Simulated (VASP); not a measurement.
Si3As, 4 atoms in the cell. It takes space group Fm-3m (No. 225, cubic). Conventional cell: a = 6.282 Å, b = 6.282 Å, c = 6.282 Å, α = 90.00°, β = 90.00°, γ = 90.00°. Si (site symmetry -43m) has 10 Si at 2.72 to 3.14 Å and 4 As at 2.72 Å within 3.6 Å. Si (site symmetry m-3m) has 8 Si at 2.72 Å and 6 As at 3.14 Å within 3.6 Å. Within 3.6 Å of As (site symmetry m-3m) lie 14 Si at 2.72 to 3.14 Å. The cell was generated, and may not be a known phase.

- Program: VASP 6.6.1
- Task: single point
- Functional: PBE
- Potentials or basis: VASP PAW PBE potentials, release 64 (Si, As)
- Cutoff: 520 eV
- k mesh: 4 × 4 × 4
- Occupations: gaussian, width 0.1 eV
- Spin: no spin polarisation
- Dipole correction: no
- Further INCAR settings: ALGO = Normal; EDIFF = 1e-06; NBANDS = 16

Potentials or basis: VASP PAW PBE potentials, release 64 (Si, As).

Launch:

```console
$ cat potpaw_PBE.64/Si/POTCAR potpaw_PBE.64/As/POTCAR > POTCAR
$ mpirun -np 1 vasp_std > vasp.out
```

Hardware: 1 thread of Oxide Virtual Turin-like Processor, on a shared host.

Problem. How long does it take, and how much memory?

Solution. Wall time 15 s on 1 thread of Oxide Virtual Turin-like Processor (shared host), peak memory 0.16 GiB. Counts: scf iterations 11, k points 8.
